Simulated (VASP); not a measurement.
Here is a VASP 6.6.1 calculation.

INCAR

```
ALGO     = Normal         # electronic algorithm
EDIFF    = 1E-6           # SCF threshold, eV
ENCUT    = 600            # plane-wave cutoff, eV
GGA      = PE             # functional
GGA_COMPAT= F            
ISIF     = 2              # what is computed and relaxed
ISMEAR   = 0              # smearing method
LASPH    = T              # aspherical terms in the spheres
LCHARG   = F              # write CHGCAR
LREAL    = F              # projectors in reciprocal space
LWAVE    = F              # write WAVECAR
NBANDS   = 27             # bands
NELM     = 120            # most SCF steps
PREC     = Accurate       # precision mode
SIGMA    = 0.02           # smearing width, eV
```

Contents of KPOINTS:

```
k-points
0
Gamma
  6 6 6
```

Contents of POSCAR:

```
InH2F3
1.0
    2.8651635901      1.6542029700      2.3873704243
   -2.8651635901      1.6542029700      2.3873704243
    0.0000000000     -3.3084059400      2.3873704244
In H F
1 2 3
Direct
    0.5000000000      0.5000000000      0.5000000000
    0.0520412423      0.0520412423      0.0520412423
    0.9479587577      0.9479587577      0.9479587577
    0.5000000000      0.0000000000      0.5000000000
    0.0000000000      0.5000000000      0.5000000000
    0.5000000000      0.5000000000      0.0000000000
```

Potentials or basis: VASP PAW PBE potentials, release 64 (In_d, H, F).

Launch:

```sh
$ cat potpaw_PBE.64/In_d/POTCAR potpaw_PBE.64/H/POTCAR potpaw_PBE.64/F/POTCAR > POTCAR
$ mpirun -np 1 vasp_std > vasp.out
```

**Question.** What does it give for the band gap on the k mesh?

**Answer.** 4.78 eV (least direct gap 5.35 eV).

**Question.** Estimate the pressure.

**Answer.** 10.1 GPa.

Forces on the atoms (eV/Å):
```
In   0.000  0.000  0.000
H    0.000  0.000 -0.020
H    0.000  0.000  0.020
F    0.000  0.000  0.000
F    0.000  0.000  0.000
F    0.000  0.000  0.000
```

Caveat: the cell stands under pressure; spin-orbit coupling is left out, which moves the levels of the heavy elements. A k mesh can miss the band edges.

The PBE single point behind this (6 atoms in its input) took 45 s of wall time on one MPI rank of Intel Xeon 8481C. The host was shared with other jobs, which can slow a run.
